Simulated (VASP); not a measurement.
Runs of VASP 6.6.1 on Bi4Te3. The structure is that of space group Cm (No. 8), or close to it. The cells are those of the table. 

| cell | gap on the mesh (eV) | pressure (GPa) | largest force (eV/Å) |
| --- | --- | --- | --- |
| a = 4.438, b = 4.438, c = 14.544 Å, angles 74.5, 74.5, 60.0°, 7 atoms | 0.25 | 0.2 | 0.23 |
| a = 4.438, b = 4.438, c = 14.202 Å, angles 78.7, 78.7, 60.0°, 7 atoms | 0.11 | (b) | 0.36 |
| a = 4.438, b = 4.438, c = 13.895 Å, angles 94.6, 94.6, 60.0°, 7 atoms | none | 2.1 | 2.37 |
| a = 4.438, b = 4.438, c = 13.851 Å, angles 92.3, 92.3, 60.0°, 7 atoms | none | (a) | 5.58 |

Alike in all rows: task single point; level PBEsol; potentials or basis VASP PAW PBE potentials, release 64 (Bi_d, Te); no spin polarisation; k mesh 9 × 9 × 3; cutoff (eV) 520; smearing gaussian 0.03 eV.

Task: Estimate the missing entries.

Result: (a) 4.4; (b) 0.5.

Caveats: the PAW data sets were made with another functional, which shifts forces and pressure a little; spin-orbit coupling is left out, which moves the levels of the heavy elements; the stress differs along the axes, from 1 to 11 GPa (at least some runs).

A k mesh can miss the band edges, and the runs leave out spin-orbit coupling on Bi, Te.

A gap of «none» marks levels without a gap at the run's occupations.

Timing: 4 timed runs behind this (PBEsol single point; inputs of 7 atoms) needed 6.9 to 8.9 min of wall time each, on one MPI rank of Intel Xeon 6975P-C (Granite Rapids). Launch command: `mpirun -np 1 vasp_std > vasp.out`. The hosts were shared with other jobs, which can slow a run.
